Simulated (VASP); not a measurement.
Runs of VASP 6.6.1 on NbC. The structure is that of space group Fm-3m (No. 225), or close to it. The cells are those of the table. 

```tsv
level	cell	k mesh	cutoff (eV)	smearing	grid for exact exchange (PRECFOCK)	share of exact exchange	gap on the mesh (eV)	pressure (GPa)
PBE	a = 3.160 Å, angles 60.0°, 2 atoms	10 × 10 × 10	600	gaussian 0.024 eV	-	-	none	2.5
BHLYP	a = 3.160 Å, angles 60.0°, 2 atoms	6 × 6 × 6	520	fermi-dirac 0.05 eV	Normal	0.5	none	-0.9
BHLYP	a = 3.222 Å, angles 60.0°, 2 atoms	5 × 5 × 5	520	fermi-dirac 0.05 eV	Normal	0.5	none	-18.2
PBE	a = 3.160 Å, angles 60.0°, 2 atoms	10 × 10 × 10	600	gaussian 0.017 eV	-	-	none	2.5
revPBE	a = 3.181 Å, angles 60.0°, 2 atoms	10 × 10 × 10	600	fermi-dirac 0.05 eV	-	-	none	(a)
```

Alike in all rows: task single point; potentials or basis VASP PAW PBE potentials, release 64 (Nb_sv, C); no spin polarisation.

**Question.** Estimate the missing entries.

**Answer.** (a) -0.7.

Caveats: some runs use coarse meshes; an odd number of electrons without spin polarisation forces a metal; a magnetic or distorted state may lie lower; the PAW data sets were made with another functional, which shifts forces and pressure a little (at least some runs).

A k mesh can miss the band edges, and the runs leave out spin-orbit coupling on Nb.

A gap of «none» marks levels without a gap at the run's occupations.

Time and hardware: 5 timed runs behind this (inputs of 2 atoms) needed 20 s to 36 min of wall time each (median 24 s), on one MPI rank of Intel Xeon Platinum 8259CL (Skylake/Cascade Lake) or virtual AMD Turin. The hosts were shared with other jobs, which can slow a run.
